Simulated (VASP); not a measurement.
Write the native input for VASP 6.6.1 that does the following.

```
Task                   : single point
Functional             : PBE
Potentials or basis    : VASP PAW PBE potentials, release 64 (Ba_sv)
Cutoff                 : 500 eV
k mesh                 : 12 × 12 × 12
Occupations            : gaussian, width 0.1 eV
Spin                   : no spin polarisation
Dipole correction      : no
Further INCAR settings : ALGO = Normal; EDIFF = 1e-06; NBANDS = 11
```

The structure of Ba lies in POSCAR:

```
Ba
1.0
   -2.5313184457      2.5313184457      2.5313184457
    2.5313184457     -2.5313184457      2.5313184457
    2.5313184457      2.5313184457     -2.5313184457
Ba
1
Direct
    0.0000000000      0.0000000000      0.0000000000
```

One way to write it, as run:

INCAR

```
SYSTEM = Ba
PREC     = Accurate       ! precision mode
ENCUT    = 500            ! plane-wave cutoff, eV
EDIFF    = 1E-6           ! SCF threshold, eV
ISMEAR   = 0              ! smearing method
SIGMA    = 0.1            ! smearing width, eV
LREAL    = .FALSE.        ! projectors in reciprocal space
LASPH    = .TRUE.         ! aspherical terms in the spheres
NELM     = 120            ! most SCF steps
ALGO     = Normal         ! electronic algorithm
ISIF     = 2              ! what is computed and relaxed
LWAVE    = .FALSE.        ! write WAVECAR
LCHARG   = .FALSE.        ! write CHGCAR
GGA      = PE             ! functional
NBANDS   = 11             ! bands
GGA_COMPAT= .FALSE.
```

KPOINTS

```
Automatic mesh
0
G
  12 12 12
  0 0 0
```

Potentials or basis: VASP PAW PBE potentials, release 64 (Ba_sv).

Launch:

```console
$ cat potpaw_PBE.64/Ba_sv/POTCAR > POTCAR
$ mpirun -np 1 vasp_std > vasp.out
```

Results of the run:

```json
{
 "Pressure": "-0.2 GPa",
 "Band gap on the k mesh": "zero (bands 5 and 6 overlap by 1.00 eV)"
}
```

Caveat: spin-orbit coupling is left out, which moves the levels of the heavy elements.

Wall time 27 s on 1 thread of Intel Xeon 8481C (shared host), peak memory 0.2 GiB.
